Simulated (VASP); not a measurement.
Write the native input for VASP 6.6.1 that does the following.

```yaml
Task: single point
Functional: PBE
Potentials_or_basis: VASP PAW PBE potentials, release 64 (Ba_sv, O_h, Zn)
Cutoff: 1000 eV
k_mesh: 1 × 1 × 1
Occupations: fermi-dirac, width 0.293 eV
Spin: no spin polarisation
Dipole_correction: no
Further_INCAR_settings: LREAL = Auto; ALGO = Normal; EDIFF = 1e-06; NBANDS = 108; ISYM = 0
```

The structure of Ba8Zn3O11 lies in POSCAR:

```
Ba8Zn3O11
1.0
    7.5350960000     -0.0410920000      0.1399040000
   -0.0410920000      7.6639600000     -0.3067190000
    0.1399040000     -0.3067190000      7.2967150000
Ba O Zn
8 11 3
Direct
    0.4692106954      0.1942573223      0.7240521191
    0.7206363347      0.6605190555      0.6696169219
    0.7833973333      0.1592617476      0.4538202716
    0.3874209137      0.6723261285      0.0692935742
   -0.0058847950      0.9129510353      0.1781827487
    0.7485857212      1.0566983369      0.8655476225
    0.0049235791      0.3275639174      0.8939173654
    0.4382948900      0.0466946366      0.2207278102
    0.5948819380      0.8456565939      0.4337632184
   -0.0483647725      0.8966175329      0.7499643412
    1.0123777188      0.3712880173      0.4761455528
    0.1845080298      0.8165987185      0.3995093588
   -0.0103472533      0.5861914157      0.1207351071
    0.4177190613      0.5411189823      0.7452141005
    0.2711249788      1.0058651075      0.9505537041
    0.5415046605      0.3505683112      0.4631601061
    0.3139682449      0.3270646793     -0.0057119487
    0.7140875473      0.2675325347      0.0872471526
    0.6636923354      0.8201403632      0.0438854224
    0.1635779579      0.9036266517      0.6445077343
    0.7892047431      0.4873878280      0.2691219551
    0.3583160693      0.6140265866      0.4393770031
```

These files were run (other wordings do the same):

INCAR

```
SYSTEM = Ba8Zn3O11
  ALGO = Normal
  EDIFF = 1E-6
  ENCUT = 1000
  GGA = PE
  GGA_COMPAT = .False.
  ISIF = 2
  ISMEAR = -1
  ISYM = 0
  LASPH = .True.
  LCHARG = .True.
  LELF = .True.
  LREAL = Auto
  LVHAR = .True.
  LWAVE = .False.
  NBANDS = 108
  NELM = 120
  PREC = Accurate
  SIGMA = 0.293
```

KPOINTS

```
k-points
0
Gamma
  1 1 1
  0 0 0
```

Potentials or basis: VASP PAW PBE potentials, release 64 (Ba_sv, O_h, Zn).

Command:

```console
$ cat potpaw_PBE.64/Ba_sv/POTCAR potpaw_PBE.64/O_h/POTCAR potpaw_PBE.64/Zn/POTCAR > POTCAR
$ mpirun -np 1 vasp_gam > vasp.out
```

Results of the run:

* Pressure: 11.2 GPa
* Largest force: 7.722 eV/Å

Caveat: the k points lie up to 0.86 Å⁻¹ apart, too coarse for converged energies, forces and pressures; the atoms stand as in a frame of molecular dynamics; so wide a smearing shifts energies and pressures.

It took 7.9 min on 1 thread of Intel(R) Xeon(R) 6975P-C (Granite Rapids) (shared host), peak memory 0.96 GiB.
